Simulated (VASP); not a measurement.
A run of VASP 6.6.1 is set up as follows.

POSCAR

```
LiBr
1.0
    0.0000000000      2.7868469141      2.7868469141
    2.7868469141      0.0000000000      2.7868469141
    2.7868469141      2.7868469141      0.0000000000
Br Li
1 1
Direct
    0.5000000000      0.5000000000      0.5000000000
    0.0000000000      0.0000000000      0.0000000000
```

INCAR.step1

```
ALGO = Normal ; EDIFF = 1E-5
ENCUT = 830 ; GGA = PE
GGA_COMPAT = False ; ISMEAR = -1
LASPH = True ; LCHARG = False
LREAL = False ; LWAVE = True
NBANDS = 12 ; NELM = 120
PREC = Accurate ; SIGMA = 0.05
```

The input INCAR.step2:

```
ALGO = Normal ; EDIFF = 1E-6
ENCUT = 830 ; GGA_COMPAT = False
ISIF = 2 ; ISMEAR = -1
ISTART = 1 ; LASPH = True
LCHARG = True ; LELF = True
LMIXTAU = True ; LREAL = False
LVHAR = True ; LWAVE = False
METAGGA = R2SCAN ; NBANDS = 12
NELM = 120 ; PREC = Accurate
SIGMA = 0.05
```

File KPOINTS:

```
k-points
0
Gamma
  8 8 8
```

Potentials or basis: VASP PAW PBE potentials, release 64 (Br, Li_sv).

Run with:

```console
$ cat potpaw_PBE.64/Br/POTCAR potpaw_PBE.64/Li_sv/POTCAR > POTCAR
$ cp INCAR.step1 INCAR
$ mpirun -np 1 vasp_std > vasp.out
$ cp INCAR.step2 INCAR
$ mpirun -np 1 vasp_std > vasp.out
```

(1) Estimate the pressure.

(2) What does it give for the band gap on the k mesh?

Answers

(1) -1.5 GPa.

(2) 5.70 eV.

Caveat: the PAW data sets were made with another functional, which shifts forces and pressure a little.

The r2SCAN single point behind this (2 atoms in its input) needed 4.1 min (wall time) on one MPI rank of Intel Xeon 8259CL. The host was shared, so the time is rough.
